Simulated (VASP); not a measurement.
# Hg6PO6 (R-3) in VASP: single point with r2SCAN

Aim: the single point of Hg6PO6 with r2SCAN.

All numbers are computed with VASP 6.6.1; they aren't measurements. Logs are shortened: lines on timing, memory, paths and dates and some standing lists are left out, and cuts for length are marked.

## 1. The cell of the first run

Symmetry: R-3, No. 148, trigonal system. Conventional cell: a = 9.091 Å, b = 9.091 Å, c = 8.215 Å, α = 90.00°, β = 90.00°, γ = 120.00°. O (site symmetry 1) has 1 P at 1.73 Å and 1 Hg at 2.24 Å within 2.3 Å. Within 3.0 Å of Hg (site symmetry 1) lie 3 O at 2.24 to 2.49 Å and 2 Hg at 2.82 Å. Within 2.3 Å of P (site symmetry -3) lie 6 O at 1.73 Å.

## 2. Single point, r2SCAN

POSCAR

```
Hg6PO6
1.0
    4.5454710736      2.6243291196      2.7381754717
   -4.5454710736      2.6243291196      2.7381754717
    0.0000000000     -5.2486577243      2.7381759652
O Hg P
6 6 1
Direct
    0.9705444384      0.0962829983      0.2846932893
    0.2846932893      0.9705444384      0.0962829983
    0.0962829983      0.2846932893      0.9705444384
    0.0294555616      0.9037170017      0.7153067107
    0.7153067107      0.0294555616      0.9037170017
    0.9037170017      0.7153067107      0.0294555616
    0.6164311775      0.2423636347      0.2624250290
    0.2624250290      0.6164311775      0.2423636347
    0.2423636347      0.2624250290      0.6164311775
    0.3835688225      0.7576363653      0.7375749710
    0.7375749710      0.3835688225      0.7576363653
    0.7576363653      0.7375749710      0.3835688225
    0.0000000000      0.0000000000      0.0000000000
```

INCAR.step1

```
SYSTEM = Hg6PO6
PREC = Accurate
ENCUT = 520
ISMEAR = -1
SIGMA = 0.1
LREAL = .FALSE.
LASPH = .TRUE.
NELM = 100
NBANDS = 68
GGA = PE
ALGO = Normal
EDIFF = 1E-4
LWAVE = .TRUE.
LCHARG = .FALSE.
```

INCAR.step2

```
SYSTEM = Hg6PO6
PREC = Accurate
ENCUT = 520
EDIFF = 1E-6
ISMEAR = -1
SIGMA = 0.1
LREAL = .FALSE.
LASPH = .TRUE.
NELM = 100
ALGO = Normal
ISIF = 2
LWAVE = .FALSE.
LCHARG = .TRUE.
METAGGA = R2SCAN
LMIXTAU = .TRUE.
LELF = .TRUE.
LVHAR = .TRUE.
NBANDS = 68
ISTART = 1
```

KPOINTS

```
Automatic mesh
0
G
  4 4 4
  0 0 0
```

Potentials or basis: VASP PAW PBE potentials, release 64 (O, Hg, P).

Run with:

```sh
> cat potpaw_PBE.64/O/POTCAR potpaw_PBE.64/Hg/POTCAR potpaw_PBE.64/P/POTCAR > POTCAR
> cp INCAR.step1 INCAR
> mpirun -np 1 vasp_std > vasp.out
> cp INCAR.step2 INCAR
> mpirun -np 1 vasp_std > vasp.out
```

OUTCAR:

```text
SYSTEM = Hg6PO6
   PREC = Accurate
   ENCUT = 520
   EDIFF = 1E-6
   ISMEAR = -1
   LREAL = .FALSE.
   LASPH = .TRUE.
   NELM = 100
   ISIF = 2
   METAGGA = R2SCAN
   ISTART = 1

 ion  position               nearest neighbor table
   1  0.971  0.096  0.285-  13 1.73   9 2.24   7 2.40  12 2.49
   2  0.285  0.971  0.096-  13 1.73   7 2.24   8 2.40  10 2.49
   3  0.096  0.285  0.971-  13 1.73   8 2.24   9 2.40  11 2.49
   4  0.029  0.904  0.715-  13 1.73  12 2.24  10 2.40   9 2.49
   5  0.715  0.029  0.904-  13 1.73  10 2.24  11 2.40   7 2.49
   6  0.904  0.715  0.029-  13 1.73  11 2.24  12 2.40   8 2.49
   7  0.616  0.242  0.262-   2 2.24   1 2.40   5 2.49  12 2.82  11 2.82   8 3.31   9 3.31  13 3.36
                            12 3.40  11 3.40  10 3.69
   8  0.262  0.616  0.242-   3 2.24   2 2.40   6 2.49  12 2.82  10 2.82   7 3.31   9 3.31  13 3.36
                            12 3.40  10 3.40  11 3.69
   9  0.242  0.262  0.616-   1 2.24   3 2.40   4 2.49  11 2.82  10 2.82   7 3.31   8 3.31  13 3.36
                            10 3.40  11 3.40  12 3.69
  10  0.384  0.758  0.738-   5 2.24   4 2.40   2 2.49   9 2.82   8 2.82  11 3.31  12 3.31  13 3.36
                             9 3.40   8 3.40   7 3.69
  11  0.738  0.384  0.758-   6 2.24   5 2.40   3 2.49   9 2.82   7 2.82  10 3.31  12 3.31  13 3.36
                             9 3.40   7 3.40   8 3.69
  12  0.758  0.738  0.384-   4 2.24   6 2.40   1 2.49   8 2.82   7 2.82  10 3.31  11 3.31  13 3.36
                             7 3.40   8 3.40   9 3.69
  13  0.000  0.000  0.000-   2 1.73   5 1.73   3 1.73   6 1.73   1 1.73   4 1.73   8 3.36  11 3.36
                            10 3.36   7 3.36   9 3.36  12 3.36

  LATTYP: Found a trigonal (rhomboedric) cell.
 ALAT       =     5.9199675272
 COS(alpha) =    -0.1790959385

  Lattice vectors:

 A1 = (   4.5454710736,   2.6243291196,   2.7381754717)
 A2 = (  -4.5454710736,   2.6243291196,   2.7381754717)
 A3 = (   0.0000000000,  -5.2486577243,   2.7381759652)

Analysis of symmetry for initial positions (statically):
=====================================================================
 Subroutine PRICEL returns:
 Original cell was already a primitive cell.

 Routine SETGRP: Setting up the symmetry group for a
 trigonal (rhombohedral) supercell.

 Subroutine GETGRP returns: Found  6 space group operations
 (whereof  6 operations were pure point group operations)
 out of a pool of 12 trial point group operations.

The static configuration has the point symmetry S_6 .

Analysis of symmetry for dynamics (positions and initial velocities):
[... 134 lines left out ...]
   NUPDOWN=      -1.0000    fix difference up-down
   EMIN   =  10.00;   EMAX   =-10.00  energy-range for DOS
   EFERMI =   0.00;   METHOD = LEGACY
   ISMEAR =    -1;   SIGMA  =   0.10  broadening in eV -4-tet -1-fermi 0-gaus
   EFERMI_NEDOS =   21; number of points for ismear=-14 and -15
   IALGO  =     38    algorithm
   IMIX   =      4    mixing-type and parameters
     AMIX     =   0.40;   BMIX     =  1.00
     AMIX_MAG =   1.60;   BMIX_MAG =  1.00
  volume/ion in A,a.u.               =      15.08       101.73
  Fermi-wavevector in a.u.,A,eV,Ry     =   1.362588  2.574917 25.261185  1.856645
  Thomas-Fermi vector in A             =   2.489064
   LORBIT       =      0    0 simple, 1 ext, 2 COOP (PROOUT), +10 PAW based schemes
   METAGGA = R2SCAN    functional components
   LHFCALC =     F    Hartree Fock is set to
   AEXX    =    0.0000 exact exchange contribution
   IVDW    =     0    specifies the selected vdW correction
   LEPSILON=     F    determine dielectric tensor
   LRPA    =     F    only Hartree local field effects (RPA)
 non-spin polarized calculation
  energy-cutoff  :      520.00
  volume of cell :      195.98
 maximum number of plane-waves:      5298
 NGX is ok and might be reduce to    48
   NGX = 23   NGY = 23   NGZ = 23

 number of electron     113.0000002 magnetization

 Free energy of the ion-electron system (eV)
  ---------------------------------------------------
  ext. energy  EPLUGINS =         0.00000000
  ---------------------------------------------------
  free energy    TOTEN  =      -349.02670692 eV

  energy without entropy =     -348.90286682  energy(sigma->0) =     -348.96478687

 E-fermi :   2.7217     XC(G=0): -11.6858

 val. band max:        2.6854895520   @ k =   0.5000  -0.0000  -0.2500
 cond. band min:       2.7316790841   @ k =   0.2500   0.2500  -0.0000
 fundamental gap:      0.0461895322
 Fermi energy:         2.7217392287

 k-point     1 :       0.0000    0.0000    0.0000
  band No.  band energies     occupation
      1     -19.3043      2.00000
      2     -16.8442      2.00000
      3     -16.8442      2.00000
      4     -16.5872      2.00000
      5     -15.8521      2.00000
      6     -15.8521      2.00000
[... 983 lines left out ...]
     67      10.1903      0.00000
     68      10.6405      0.00000

------------------------ aborting loop because EDIFF is reached ----------------------------------------

  FORCE on cell =-STRESS in cart. coord.  units (eV):
  Direction    XX          YY          ZZ          XY          YZ          ZX
  --------------------------------------------------------------------------------------
  -------------------------------------------------------------------------------------
  Total        0.9473230      0.9473230      1.7575816      0.0000004      0.0000001      0.0000000
  in kB        7.7445989      7.7445989     14.3686627      0.0000032      0.0000004      0.0000000
  external PRESSURE =       9.9526202 kB  Pullay stress =       0.0000000 kB

 VOLUME and BASIS-vectors are now :
 -----------------------------------------------------------------------------
  energy-cutoff  :      520.00
  volume of cell :      195.98
      direct lattice vectors                 reciprocal lattice vectors
     4.545471074  2.624329120  2.738175472     0.109999600  0.063508306  0.121735552
    -4.545471074  2.624329120  2.738175472    -0.109999600  0.063508306  0.121735552
     0.000000000 -5.248657724  2.738175965     0.000000000 -0.127016590  0.121735564

 POSITION                                       TOTAL-FORCE (eV/Angst)
 -----------------------------------------------------------------------------------
      3.97393      1.30545      3.70070         0.028562      0.088355     -0.066441
     -3.11752      2.78880      3.70070        -0.090799     -0.019442     -0.066441
     -0.85641     -4.09425      3.70070         0.062236     -0.068913     -0.066441
     -3.97393     -1.30545      4.51383        -0.028562     -0.088355      0.066441
      3.11752     -2.78880      4.51383         0.090799      0.019442      0.066441
      0.85641      4.09425      4.51383        -0.062236      0.068913      0.066441
      1.70031      0.87638      3.07010        -0.031819      0.006741      0.030951
     -1.60912      1.03432      3.07010         0.010072     -0.030927      0.030951
     -0.09119     -1.91070      3.07010         0.021748      0.024186      0.030951
     -1.70031     -0.87638      5.14443         0.031819     -0.006741     -0.030951
      1.60912     -1.03432      5.14443        -0.010072      0.030927     -0.030951
      0.09119      1.91071      5.14443        -0.021748     -0.024186     -0.030951
      0.00000      0.00000      0.00000         0.000000      0.000000      0.000000
 -----------------------------------------------------------------------------------
    total drift:                               -0.000000     -0.000000      0.000000

  FREE ENERGIE OF THE ION-ELECTRON SYSTEM (eV)
  ---------------------------------------------------
  free  energy   TOTEN  =      -349.0267069198 eV

  energy  without entropy=     -348.9028668198  energy(sigma->0) =     -348.96478687
```

OSZICAR.step1:

```text
N       E                     dE             d eps       ncg     rms          rms(c)
DAV:   1     0.107277963471E+04    0.10728E+04   -0.58663E+04  1904   0.163E+03
DAV:   2     0.282512038800E+02   -0.10445E+04   -0.98917E+03  2068   0.438E+02
DAV:   3    -0.544081578572E+02   -0.82659E+02   -0.80973E+02  2176   0.126E+02
DAV:   4    -0.559308984311E+02   -0.15227E+01   -0.15172E+01  2104   0.173E+01
DAV:   5    -0.559514036713E+02   -0.20505E-01   -0.20496E-01  2148   0.187E+00    0.282E+01
DAV:   6    -0.424029180293E+02    0.13548E+02   -0.44719E+01  2880   0.565E+01    0.200E+01
DAV:   7    -0.429445000357E+02   -0.54158E+00   -0.99618E+00  1996   0.144E+01    0.113E+01
DAV:   8    -0.428419914448E+02    0.10251E+00   -0.18754E+00  2004   0.581E+00    0.386E+00
DAV:   9    -0.427737223885E+02    0.68269E-01   -0.26648E-01  3308   0.403E+00    0.977E-01
DAV:  10    -0.427727338996E+02    0.98849E-03   -0.73008E-02  2380   0.224E+00    0.503E-01
DAV:  11    -0.427689364160E+02    0.37975E-02   -0.10033E-02  2352   0.775E-01    0.184E-01
DAV:  12    -0.427691996972E+02   -0.26328E-03   -0.30077E-03  2032   0.223E-01    0.944E-02
DAV:  13    -0.427691687362E+02    0.30961E-04   -0.31452E-04  1616   0.985E-02
   1 F= -.42769169E+02 E0= -.42703852E+02  d E =-.130634E+00
```

Wall time 13 min (1 thread of Intel Xeon Platinum 8259CL at 2.50GHz (Skylake/Cascade Lake), shared host); peak memory 0.45 GiB.

What came out:

* Free energy: -349.0267 eV
* Pressure: 1.0 GPa
* Largest force: 0.114 eV/Å
* Band gap on the k mesh: zero (an odd number of electrons rules out a gap without spin polarisation)

Forces in eV/Å, atoms in the order of the input:
```
O    0.029  0.088 -0.066
O   -0.091 -0.019 -0.066
O    0.062 -0.069 -0.066
O   -0.029 -0.088  0.066
O    0.091  0.019  0.066
O   -0.062  0.069  0.066
Hg  -0.032  0.007  0.031
Hg   0.010 -0.031  0.031
Hg   0.022  0.024  0.031
Hg   0.032 -0.007 -0.031
Hg  -0.010  0.031 -0.031
Hg  -0.022 -0.024 -0.031
P    0.000  0.000  0.000
```

Levels at points of the mesh, in eV from the Fermi level:
```
           k point  band 53  band 54  band 55  band 56  band 57  band 58  band 59  band 60
(0.00, 0.00, 0.00)    -1.03    -0.97    -0.97     0.10     0.10     2.73     2.73     2.80
(0.50, 0.00, 0.00)    -1.39    -1.06    -0.98    -0.68     0.14     1.76     1.81     3.13
(0.50, 0.50, 0.00)    -1.32    -0.87    -0.77    -0.43     0.15     1.22     2.30     2.37
(0.50, 0.50, 0.50)    -1.31    -1.31    -0.71    -0.60    -0.60     1.56     1.56     1.77
```

Caveat: the PAW data sets were made with another functional, which shifts forces and pressure a little; spin-orbit coupling is left out, which moves the levels of the heavy elements; an odd number of electrons without spin polarisation forces a metal; a magnetic or distorted state may lie lower.

The gap in the log of VASP goes by the Fermi energy; the results here count the filled bands.